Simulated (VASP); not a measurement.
TePt: single point with LDA+U

TePt:

```
Te Pt
1.0
     4.11100    0.00000    0.00000
    -2.05550    3.56023    0.00000
     0.00000    0.00000    5.44600
Te Pt
2 2
Direct
  0.33333 0.66667 0.25000
  0.66667 0.33333 0.75000
  0.00000 0.00000 0.00000
  0.00000 0.00000 0.50000
```

```json
{
  "Program": "VASP 6.6.1",
  "Task": "single point",
  "Functional": "LDA",
  "Potentials or basis": "VASP PAW LDA potentials, release 64 (Te, Pt)",
  "Cutoff": "500 eV",
  "k mesh": "6 × 6 × 4",
  "Occupations": "gaussian, width 0.05 eV",
  "Spin": "collinear spin, zero start",
  "Starting moments": "[0.0, 0.0, 0.0, 0.0] μB",
  "Hubbard terms": "Pt d U = 2.0 eV"
}
```

| Quantity | Value |
| --- | --- |
| Pressure | 6.2 GPa |
| Band gap on the k mesh | zero (filled and empty bands overlap) |
| Net moment | 0.00 μB per cell |
| Valence electrons inside the program's atomic spheres | Te 3.36; Pt 9.64 |

Stress tensor (GPa, compression positive):
```
6.84 0.00 0.00
0.00 6.84 0.00
0.00 0.00 5.05
```

Levels at points of the mesh, in eV from the Fermi level:
Spin up:
| k point | band 12 | band 13 | band 14 | band 15 | band 16 | band 17 | band 18 | band 19 | band 20 | band 21 |
| --- | --- | --- | --- | --- | --- | --- | --- | --- | --- | --- |
| (0.00, 0.00, 0.00) | -2.39 | -1.50 | -1.50 | 0.44 | 0.56 | 1.80 | 2.44 | 2.52 | 2.52 | 4.77 |
| (0.50, 0.00, 0.00) | -3.36 | -2.87 | -2.59 | -2.39 | -1.59 | 1.51 | 2.90 | 3.73 | 3.89 | 4.64 |
| (0.00, 0.00, 0.50) | -4.00 | -2.51 | -2.51 | 1.20 | 1.20 | 1.20 | 1.20 | 4.55 | 4.55 | 5.70 |
| (0.50, 0.00, 0.50) | -3.52 | -3.42 | -3.42 | -0.44 | -0.44 | 0.70 | 0.70 | 2.89 | 2.89 | 7.05 |
Spin down:
```csv
k point,band 12,band 13,band 14,band 15,band 16,band 17,band 18,band 19,band 20,band 21
"(0.00, 0.00, 0.00)",-2.39,-1.50,-1.50,0.44,0.56,1.80,2.44,2.52,2.52,4.77
"(0.50, 0.00, 0.00)",-3.36,-2.87,-2.59,-2.39,-1.59,1.51,2.90,3.73,3.89,4.64
"(0.00, 0.00, 0.50)",-4.00,-2.51,-2.51,1.20,1.20,1.20,1.20,4.55,4.55,5.70
"(0.50, 0.00, 0.50)",-3.52,-3.42,-3.42,-0.44,-0.44,0.70,0.70,2.89,2.89,7.05
```

Eigenvalues of the final occupation matrices:
```tsv
site	spin	trace	eigenvalues
site 3 d	1	4.25	0.82 0.82 0.83 0.89 0.89
site 3 d	2	4.25	0.82 0.82 0.83 0.89 0.89
site 4 d	1	4.25	0.82 0.82 0.83 0.89 0.89
site 4 d	2	4.25	0.82 0.82 0.83 0.89 0.89
```

Wall time 76 s on 1 thread of Intel Xeon 8481C, on a shared host, peak memory 0.21 GiB.

Caveat: the cell stands under pressure; spin-orbit coupling is left out, which moves the levels of the heavy elements; the U is typed as a test and isn't derived for this compound.
